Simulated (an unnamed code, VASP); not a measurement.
## Te2Mo in VASP and in the unnamed code

```
Mo Te
1.0
     3.66820    0.00000    0.00000
    -1.83410    3.17676    0.00000
     0.00000    0.00000   31.53418
Mo Te
1 2
Direct
  0.33333 0.66667 0.28540
  0.66667 0.33333 0.34100
  0.66667 0.33333 0.22981
```

Change from the starting cell: hydrostatic strain +3.0%.

Alike in both runs: task single point; functional r2SCAN; k mesh 12 × 12 × 1; no spin polarisation.

```csv
,VASP,unnamed code
version,VASP 6.6.1,unnamed code
potentials or method,"VASP PAW PBE potentials, release 64 (Mo_sv, Te)","plane waves, PAW"
plane-wave cutoff (eV),520,500
occupations,"gaussian, width 0.01 eV",fixed
valence electrons in the cell,26,46
```

```tsv
	VASP	unnamed code	unnamed code less VASP
gap on the k mesh at the Fermi level (eV)	0.90	0.90	-0.001
rms of the force components (eV/Å)	0.012	0.001	-0.0114
```

VASP's potentials were made for PBE, not for r2SCAN. Atom by atom the forces differ by 0.013 eV/Å (rms over components). VASP's potentials hold 26 valence electrons a cell and the unnamed code's 46, so a difference there can come from the potentials and not from the codes.

Spin-orbit coupling is off throughout.

How long it took:

|  | VASP | unnamed code |
| --- | --- | --- |
| wall time | not given | 18 s |
| run on | 1 core | 2 threads |
| processor | Intel Xeon Platinum 8488C (Sapphire Rapids) | AMD EPYC 7R13 (Zen 3) |
| launch command | `mpirun -np 1 vasp_std > vasp.out` | `dft run input.yaml --threads 2 --pin off --max-ram 29491MiB --backend cpu --events-out ev --progress --plain --runs-dir out` |

Each run was timed once on a shared host, so it is rough. A run may also have computed things that aren't shown. The unnamed code was a development build.
